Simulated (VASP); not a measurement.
# NaCl (I4/mmm) in VASP: settings compared, part 2 of 2

VASP 6.6.1. Earlier steps stand in the parts before.

### 4 Single point, PBE (epitaxial xy strain +2.0%)

Contents of INCAR:

```
SYSTEM = NaCl
PREC = Accurate ; ENCUT = 520
EDIFF = 1E-6 ; ISMEAR = -1
SIGMA = 0.02 ; LREAL = .False.
LASPH = .True. ; NELM = 100
ALGO = Normal ; ISIF = 2
LWAVE = .False. ; LCHARG = .False.
GGA = PE ; NBANDS = 14
```

Contents of KPOINTS:

```
regular mesh
0
Gamma
  8 8 8
  0 0 0
```

Contents of POSCAR:

```
NaCl
1.0
    0.0000000000      2.8587528019      2.7831063769
    2.8587528019      0.0000000000      2.7831063769
    2.8587528019      2.8587528019      0.0000000000
Na Cl
1 1
Direct
    0.0000000000      0.0000000000      0.0000000000
    0.5000000000      0.5000000000      0.5000000000
```

Potentials or basis: VASP PAW PBE potentials, release 64 (Na_pv, Cl).

Run with:

```
cat potpaw_PBE.64/Na_pv/POTCAR potpaw_PBE.64/Cl/POTCAR > POTCAR
mpirun -np 1 vasp_std > vasp.out
```

OUTCAR:

```text
SYSTEM = NaCl
   PREC = Accurate
   ENCUT = 520
   EDIFF = 1E-6
   ISMEAR = -1
   LREAL = .False.
   LASPH = .True.
   NELM = 100
   ISIF = 2
   GGA = PE

 ion  position               nearest neighbor table
   1  0.000  0.000  0.000-
   2  0.500  0.500  0.500-

  LATTYP: Found a body centered tetragonal cell.
 ALAT       =     4.0428869839
 C/A-ratio  =     1.3767915789

  Lattice vectors:

 A1 = (   0.0000000000,  -2.8587528019,  -2.7831063769)
 A2 = (   0.0000000000,   2.8587528019,  -2.7831063769)
 A3 = (   2.8587528019,   0.0000000000,   2.7831063769)

Analysis of symmetry for initial positions (statically):
=====================================================================
 Subroutine PRICEL returns:
 Original cell was already a primitive cell.

 Routine SETGRP: Setting up the symmetry group for a
 body centered tetragonal supercell.

 Subroutine GETGRP returns: Found 16 space group operations
 (whereof 16 operations were pure point group operations)
 out of a pool of 16 trial point group operations.

The static configuration has the point symmetry D_4h.

Analysis of symmetry for dynamics (positions and initial velocities):
=====================================================================
 Subroutine PRICEL returns:
 Original cell was already a primitive cell.

 Routine SETGRP: Setting up the symmetry group for a
 body centered tetragonal supercell.

 Subroutine GETGRP returns: Found 16 space group operations
 (whereof 16 operations were pure point group operations)
 out of a pool of 16 trial point group operations.

The dynamic configuration has the point symmetry D_4h.

 Subroutine INISYM returns: Found 16 space group operations
 (whereof 16 operations are pure point group operations),
 and found     1 'primitive' translations

----------------------------------------------------------------------------------------

                                     Primitive cell

  volume of cell :      45.4897

  direct lattice vectors                    reciprocal lattice vectors
     0.000000000  2.858752802  2.783106377    -0.174901446  0.174901446  0.179655368
     2.858752802  0.000000000  2.783106377     0.174901446 -0.174901446  0.179655368
     2.858752802  2.858752802  0.000000000     0.174901446  0.174901446 -0.179655368

  length of vectors
     3.989755467  3.989755467  4.042886984     0.305707512  0.305707512  0.305707512

  position of ions in fractional coordinates (direct lattice)
     0.000000000  0.000000000  0.000000000
     0.500000000  0.500000000  0.500000000

  ion indices of the primitive-cell ions
   primitive index   ion index
                 1           1
                 2           2

----------------------------------------------------------------------------------------

 KPOINTS: regular mesh

Automatic generation of k-mesh.
 Grid dimensions read from file:
 generate k-points for:    8    8    8

 Generating k-lattice:

  Cartesian coordinates                     Fractional coordinates (reciprocal lattice)
    -0.021862681  0.021862681  0.022456921     0.125000000  0.000000000  0.000000000
[... 38 lines left out ...]
  0.250000  0.000000  0.125000     16.000000
  0.375000 -0.000000  0.125000     16.000000
 [... further k-points ...]
   k-points           NKPTS =     59   k-points in BZ     NKDIM =     59   number of bands    NBANDS=     14
   number of dos      NEDOS =    301   number of ions     NIONS =      2
   total plane-waves  NPLWV =  27000
   dimension x,y,z NGX =    30 NGY =   30 NGZ =   30
   dimension x,y,z NGXF=    60 NGYF=   60 NGZF=   60
   ions per type =               1   1
   NGX,Y,Z   is equivalent  to a cutoff of  12.50, 12.50, 12.34 a.u.
   NGXF,Y,Z  is equivalent  to a cutoff of  25.00, 25.00, 24.67 a.u.
 SYSTEM =  NaCl
   PREC   = accura    normal or accurate (medium, high low for compatibility)
   ISTART =      0    job   : 0-new  1-cont  2-samecut
   ICHARG =      2    charge: 1-file 2-atom 10-const
   ISPIN  =      1    spin polarized calculation?
   LNONCOLLINEAR =      F non collinear calculations
   LSORBIT =      F    spin-orbit coupling
   LASPH  =      T    aspherical Exc in radial PAW
   ENCUT  =  520.0 eV  38.22 Ry    6.18 a.u.   7.42  7.42  7.52*2*pi/ulx,y,z
   NELM   =    100;   NELMIN=  2; NELMDL= -5     # of ELM steps
   EDIFF  = 0.1E-05   stopping-criterion for ELM
   LREAL  =      F    real-space projection
   EDIFFG = 0.1E-04   stopping-criterion for IOM
   NSW    =      0    number of steps for IOM
   IBRION =     -1    ionic relax: 0-MD 1-quasi-New 2-CG
   NFREE  =      0    steps in history (QN), initial steepest desc. (CG)
   ISIF   =      2    stress and relaxation
   ISYM   =      2    0-nonsym 1-usesym 2-fastsym
   POTIM  = 0.5000    time-step for ionic-motion
   TEBEG  =    0.0;   TEEND  =   0.0 temperature during run
   PSTRESS=    0.0 pullay stress
   NELECT =      14.0000    total number of electrons
   NUPDOWN=      -1.0000    fix difference up-down
   EMIN   =  10.00;   EMAX   =-10.00  energy-range for DOS
   EFERMI =   0.00;   METHOD = LEGACY
   ISMEAR =    -1;   SIGMA  =   0.02  broadening in eV -4-tet -1-fermi 0-gaus
   EFERMI_NEDOS =   21; number of points for ismear=-14 and -15
   IALGO  =     38    algorithm
   IMIX   =      4    mixing-type and parameters
     AMIX     =   0.40;   BMIX     =  1.00
     AMIX_MAG =   1.60;   BMIX_MAG =  1.00
  volume/ion in A,a.u.               =      22.74       153.49
  Fermi-wavevector in a.u.,A,eV,Ry     =   1.105299  2.088713 16.622050  1.221686
  Thomas-Fermi vector in A             =   2.241784
   LORBIT       =      0    0 simple, 1 ext, 2 COOP (PROOUT), +10 PAW based schemes
   GGA     = PE    functional components
   LHFCALC =     F    Hartree Fock is set to
   AEXX    =    0.0000 exact exchange contribution
   IVDW    =     0    specifies the selected vdW correction
   LEPSILON=     F    determine dielectric tensor
   LRPA    =     F    only Hartree local field effects (RPA)
 non-spin polarized calculation
  energy-cutoff  :      520.00
  volume of cell :       45.49
 maximum number of plane-waves:      1250
 NGX is ok and might be reduce to    30

 number of electron      13.9999997 magnetization

 Free energy of the ion-electron system (eV)
  ---------------------------------------------------
  ext. energy  EPLUGINS =         0.00000000
  ---------------------------------------------------
  free energy    TOTEN  =        -6.77425346 eV

  energy without entropy =       -6.77425346  energy(sigma->0) =       -6.77425346

 E-fermi :  -0.3839     XC(G=0):  -8.1051

 val. band max:       -0.8054106218   @ k =   0.0000   0.0000   0.0000
 cond. band min:       4.2406299998   @ k =   0.0000   0.0000   0.0000
 fundamental gap:      5.0460406216
 Fermi energy:        -0.3839308428

 k-point     1 :       0.0000    0.0000    0.0000
  band No.  band energies     occupation
      1     -21.6587      2.00000
      2     -21.6587      2.00000
      3     -21.6545      2.00000
      4     -13.4410      2.00000
      5      -0.8292      2.00000
      6      -0.8054      2.00000
      7      -0.8054      2.00000
      8       4.2406      0.00000
      9      10.2305      0.00000
     10      10.2305      0.00000
     11      10.4287      0.00000
     12      12.2726      0.00000
     13      12.5951      0.00000
     14      14.0233      0.00000
[... 377 lines left out ...]
      1     -21.6770      2.00000
      2     -21.6616      2.00000
      3     -21.6582      2.00000
      4     -13.1856      2.00000
      5      -2.2653      2.00000
      6      -1.1404      2.00000
      7      -1.0874      2.00000
      8       6.5329      0.00000
      9       8.9033      0.00000
     10       9.7311      0.00000
     11      10.7813      0.00000
     12      12.6763      0.00000
     13      14.0449      0.00000
     14      15.3317      0.00000

 [... further k-points ...]

------------------------ aborting loop because EDIFF is reached ----------------------------------------

  FORCE on cell =-STRESS in cart. coord.  units (eV):
  Direction    XX          YY          ZZ          XY          YZ          ZX
  --------------------------------------------------------------------------------------
  -------------------------------------------------------------------------------------
  Total        0.0087015      0.0087015      0.3213934      0.0000000      0.0000000      0.0000000
  in kB        0.3064729      0.3064729     11.3196894      0.0000000      0.0000000      0.0000000
  external PRESSURE =       3.9775450 kB  Pullay stress =       0.0000000 kB

 VOLUME and BASIS-vectors are now :
 -----------------------------------------------------------------------------
  energy-cutoff  :      520.00
  volume of cell :       45.49
      direct lattice vectors                 reciprocal lattice vectors
     0.000000000  2.858752802  2.783106377    -0.174901446  0.174901446  0.179655368
     2.858752802  0.000000000  2.783106377     0.174901446 -0.174901446  0.179655368
     2.858752802  2.858752802  0.000000000     0.174901446  0.174901446 -0.179655368

 POSITION                                       TOTAL-FORCE (eV/Angst)
 -----------------------------------------------------------------------------------
      0.00000      0.00000      0.00000        -0.000000      0.000000     -0.000000
      2.85875      2.85875      2.78311         0.000000     -0.000000      0.000000
 -----------------------------------------------------------------------------------
    total drift:                               -0.000000      0.000000      0.000000

  FREE ENERGIE OF THE ION-ELECTRON SYSTEM (eV)
  ---------------------------------------------------
  free  energy   TOTEN  =        -6.7742534580 eV

  energy  without entropy=       -6.7742534580  energy(sigma->0) =       -6.77425346
```

OSZICAR:

```text
N       E                     dE             d eps       ncg     rms          rms(c)
DAV:   1     0.100614460310E+03    0.10061E+03   -0.69831E+03  1666   0.996E+02
DAV:   2     0.132870332115E+01   -0.99286E+02   -0.91451E+02  1808   0.273E+02
DAV:   3    -0.684216529336E+01   -0.81709E+01   -0.81177E+01  2126   0.719E+01
DAV:   4    -0.697285499599E+01   -0.13069E+00   -0.13063E+00  1910   0.969E+00
DAV:   5    -0.697562487132E+01   -0.27699E-02   -0.27697E-02  2188   0.146E+00    0.215E+00
DAV:   6    -0.678005258680E+01    0.19557E+00   -0.32747E-01  2056   0.328E+00    0.160E+00
DAV:   7    -0.676842998975E+01    0.11623E-01   -0.82432E-02  2182   0.163E+00    0.109E+00
DAV:   8    -0.677425468867E+01   -0.58247E-02   -0.10140E-02  1808   0.858E-01    0.297E-01
DAV:   9    -0.677413806544E+01    0.11662E-03   -0.22085E-04  2138   0.113E-01    0.165E-01
DAV:  10    -0.677426551269E+01   -0.12745E-03   -0.35155E-04  1856   0.141E-01    0.715E-02
DAV:  11    -0.677425348053E+01    0.12032E-04   -0.20919E-05  2168   0.410E-02    0.169E-02
DAV:  12    -0.677425345801E+01    0.22528E-07   -0.26456E-06  1988   0.144E-02
   1 F= -.67742535E+01 E0= -.67742535E+01  d E =-.547787E-11
```

Wall time 17 s (1 thread of AMD EPYC 9R45 (Zen 5), shared host); peak memory 0.15 GiB.

What came out:

| Quantity | Value |
| --- | --- |
| Free energy | -6.7743 eV |
| Pressure | 0.4 GPa |
| Band gap on the k mesh | 5.05 eV |

Levels at points of the mesh, in eV from the valence-band top:
```tsv
k point	band 5	band 6	band 7	band 8	band 9	band 10
(0.00, 0.00, 0.00)	-0.02	0.00	0.00	5.05	11.04	11.04
(0.50, 0.00, 0.00)	-1.89	-0.28	-0.25	7.24	10.50	10.80
(0.50, 0.50, 0.00)	-1.62	-0.62	-0.62	7.49	8.02	11.38
(0.50, 0.00, 0.50)	-1.63	-0.61	-0.53	7.49	8.12	11.13
```

Caveat: the cell differs from its parent crystal (epitaxial xy strain +2.0%). A k mesh can miss the band edges.

### 5 Single point, r2SCAN (epitaxial xy strain -4.0%)

Contents of POSCAR:

```
NaCl
1.0
    0.0000000000      2.6905908724      2.8517746473
    2.6905908724      0.0000000000      2.8517746473
    2.6905908724      2.6905908724      0.0000000000
Na Cl
1 1
Direct
    0.0000000000      0.0000000000      0.0000000000
    0.5000000000      0.5000000000      0.5000000000
```

Contents of INCAR.step1:

```
SYSTEM = NaCl
PREC = Accurate ; ENCUT = 520
ISMEAR = 0 ; SIGMA = 0.01
LREAL = .FALSE. ; LASPH = .TRUE.
NELM = 100 ; NBANDS = 14
GGA = PE ; ALGO = Normal
EDIFF = 1E-4 ; LWAVE = .TRUE.
LCHARG = .FALSE.
```

Contents of INCAR.step2:

```
SYSTEM = NaCl
PREC = Accurate ; ENCUT = 520
EDIFF = 1E-6 ; ISMEAR = 0
SIGMA = 0.01 ; LREAL = .FALSE.
LASPH = .TRUE. ; NELM = 100
ALGO = Normal ; ISIF = 2
LWAVE = .FALSE. ; LCHARG = .TRUE.
METAGGA = R2SCAN ; LMIXTAU = .TRUE.
LELF = .TRUE. ; LVHAR = .TRUE.
NBANDS = 14 ; ISTART = 1
```

Contents of KPOINTS:

```
regular mesh
0
G
  8 8 8
  0 0 0
```

Run with:

```
cat potpaw_PBE.64/Na_pv/POTCAR potpaw_PBE.64/Cl/POTCAR > POTCAR
cp INCAR.step1 INCAR
mpirun -np 1 vasp_std > vasp.out
cp INCAR.step2 INCAR
mpirun -np 1 vasp_std > vasp.out
```

It took 78 s on 1 thread of AMD EPYC 9R45 (Zen 5), shared host; peak memory 0.15 GiB.

Results (log left out):

| Quantity | Value |
| --- | --- |
| Free energy | -13.7587 eV |
| Pressure | 2.2 GPa |
| Band gap on the k mesh | 6.27 eV |

Stress tensor (GPa, compression positive):
```
 3.37  0.00  0.00
 0.00  3.37  0.00
 0.00  0.00 -0.27
```

Levels at points of the mesh, in eV from the valence-band top:
```csv
k point,band 4,band 5,band 6,band 7,band 8,band 9,band 10,band 11
"(0.00, 0.00, 0.00)",-13.44,-0.02,-0.02,0.00,6.27,11.52,11.99,11.99
"(0.50, 0.00, 0.00)",-13.00,-2.20,-0.39,-0.30,8.07,11.68,12.29,12.29
"(0.50, 0.50, 0.00)",-13.00,-1.96,-0.61,-0.61,8.68,8.74,12.46,16.31
"(0.50, 0.00, 0.50)",-12.93,-1.91,-0.85,-0.66,8.46,8.67,13.02,16.11
```

Caveat: the cell differs from its parent crystal (epitaxial xy strain -4.0%); the PAW data sets were made with another functional, which shifts forces and pressure a little.

### 6 The runs side by side

| level | cell | smearing | gap on the mesh (eV) | pressure (GPa) |
| --- | --- | --- | --- | --- |
| PBE | a = 3.954, b = 3.954, c = 3.924 Å, angles 60.2, 60.2, 59.5°, 2 atoms | fermi-dirac 0.02 eV | 5.23 | 1.7 |
| PBE | a = 3.977, b = 3.977, c = 4.003 Å, angles 59.8, 59.8, 60.4°, 2 atoms | fermi-dirac 0.02 eV | 5.11 | 0.8 |
| PBE | a = 3.990, b = 3.990, c = 4.043 Å, angles 59.6, 59.6, 60.9°, 2 atoms | fermi-dirac 0.02 eV | 5.05 | 0.4 |
| r2SCAN | a = 3.921, b = 3.921, c = 3.805 Å, angles 61.0, 61.0, 58.1°, 2 atoms | gaussian 0.01 eV | 6.27 | 2.2 |

Alike in all rows: task single point; potentials or basis VASP PAW PBE potentials, release 64 (Na_pv, Cl); no spin polarisation; k mesh 8 × 8 × 8; cutoff (eV) 520.

Caveats: the PAW data sets were made with another functional, which shifts forces and pressure a little (at least some runs).

Total energies depend on the potentials used, so only differences within one code and one set of settings carry meaning.
